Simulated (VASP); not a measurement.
The system is W.

```xyz
1
Lattice="0.0000 2.0060 2.0060 2.0060 0.0000 2.0060 2.0060 2.0060 0.0000" Properties=species:S:1:pos:R:3 pbc="T T T"
W     0.0000    0.0000    0.0000
```

This isn't the form of W at room conditions, which is bcc.

* Program: VASP 6.6.1
* Task: relaxation of cell and atoms
* Functional: PBE
* Potentials or basis: VASP PAW PBE potentials, release 64 (W_sv)
* Cutoff: 500 eV
* k mesh: 18 × 18 × 18
* Occupations: fermi-dirac, width 0.1 eV
* Spin: no spin polarisation

At the start: pressure 6.2 GPa; volume 16.14 Å³/atom.

Q: How do energy, volume and symmetry change on relaxing?

A: Over 4 steps the energy falls by 6.4 meV/atom and the volume is 16.48 Å³/atom (+2.1 %); space group Fm-3m (No. 225, to 0.1 Å) before and after.

Step by step:
```tsv
step	energy change (eV)	largest force (eV/Å)	pressure (GPa)	volume (Å³)
1	0.0000	0.0000	6.19	16.15
2	0.0586	0.0000	-16.88	17.65
3	-0.0064	0.0000	-0.16	16.49
4	-0.0064	0.0000	-0.01	16.48
```

Final structure:
```
CELL_PARAMETERS angstrom
0.00000 2.02000 2.02000
2.02000 0.00000 2.02000
2.02000 2.02000 0.00000
ATOMIC_POSITIONS crystal
W 0.00000 0.00000 0.00000
```

The PBE cell relaxation behind this needed 48 s on one MPI rank of Intel Xeon 8481C. The command was `mpirun -np 1 vasp_std > vasp.out`. The host was shared with other jobs, which can slow a run.
